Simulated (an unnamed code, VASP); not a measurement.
**TiAl in VASP and in the unnamed code**

INCAR

```
SYSTEM = TiAl
PREC = Accurate ; ENCUT = 520
EDIFF = 1E-7 ; ISMEAR = 0
SIGMA = 0.15 ; LREAL = .False.
LASPH = .True. ; NELM = 80
ALGO = Fast ; ISIF = 2
LWAVE = .False. ; LCHARG = .False.
GGA = PE ; NBANDS = 14
```

File KPOINTS:

```
Automatic mesh
0
Gamma
  18 18 10
  0 0 0
```

File POSCAR:

```
TiAl
1.0
    2.8571984850      0.0000000000      0.0000000000
   -1.4285992425      2.4744064717      0.0000000000
    0.0000000000      0.0000000000      4.6099997294
Ti Al
1 1
Direct
    0.0000000000      0.0000000000      0.0150359751
    0.3333333333      0.6666666667      0.4733252045
```

Input for the unnamed code:

```yaml
crystal:
  lattice:
    - [2.857198485, 0.0, 0.0]
    - [-1.4285992425, 2.4744064717, 0.0]
    - [0.0, 0.0, 4.6099997294]
  atoms:
    - { symbol: Ti, position: [0.0, 0.0, 0.0150359751] }
    - { symbol: Al, position: [0.3333333333, 0.6666666667, 0.4733252045] }
basis:
  ecutwfc: 520.0
kpoints:
  mp_grid: { grid: [18, 18, 10] }
hamiltonian:
  xc: pbe
scf:
  occupations: { method: gaussian, width: 0.15 }
output:
  forces: true
  stress: true
  eigenvalues: true
```

Change from the starting cell: mode 6 frozen in at -0.124 Å, equal normal strain along x, y and z -0.0083.

Alike in both runs: task single point; functional PBE; k mesh 18 × 18 × 10; occupations gaussian, width 0.15 eV; no spin polarisation.

|  | VASP | unnamed code |
| --- | --- | --- |
| version | VASP 6.6.1 | unnamed code |
| potentials or method | VASP PAW PBE potentials, release 64 (Ti_sv, Al) | scalar-relativistic, plane waves, PAW |
| plane-wave cutoff (eV) | 520 | 520 |
| valence electrons in the cell | 15 | 15 |

|  | VASP | unnamed code | unnamed code less VASP |
| --- | --- | --- | --- |
| gap on the k mesh at the Fermi level (eV) | none | none | - |
| pressure (GPa) | 4.6 | 4.7 | +0.12 |
| traceless stress, the component that is largest in VASP (GPa) | 1.55 | 1.51 | -0.038 |
| rms of the force components (eV/Å) | 0.886 | 0.885 | -0.0008 |

Atom by atom the forces differ by 0.001 eV/Å (rms over components). A gap of «none» marks a metal or a gap that the smearing closes.

Cost of the runs:

|  | VASP | unnamed code |
| --- | --- | --- |
| wall time | not given | 14 s |
| run on | 1 core | 1 thread |
| processor | AMD EPYC 9R45 (Zen 5) | Arm Neoverse V1 |
| launch command | `mpirun -np 1 vasp_std > vasp.out` | `dft run input.yaml --threads 1 --pin off --max-ram 2048MiB --backend cpu --events-out ev --progress --plain --runs-dir out` |

Each time is that of a single run on a shared host, so it is rough. A run may also have computed things that aren't shown. The unnamed code was a development build. These times show the scale of the cost.
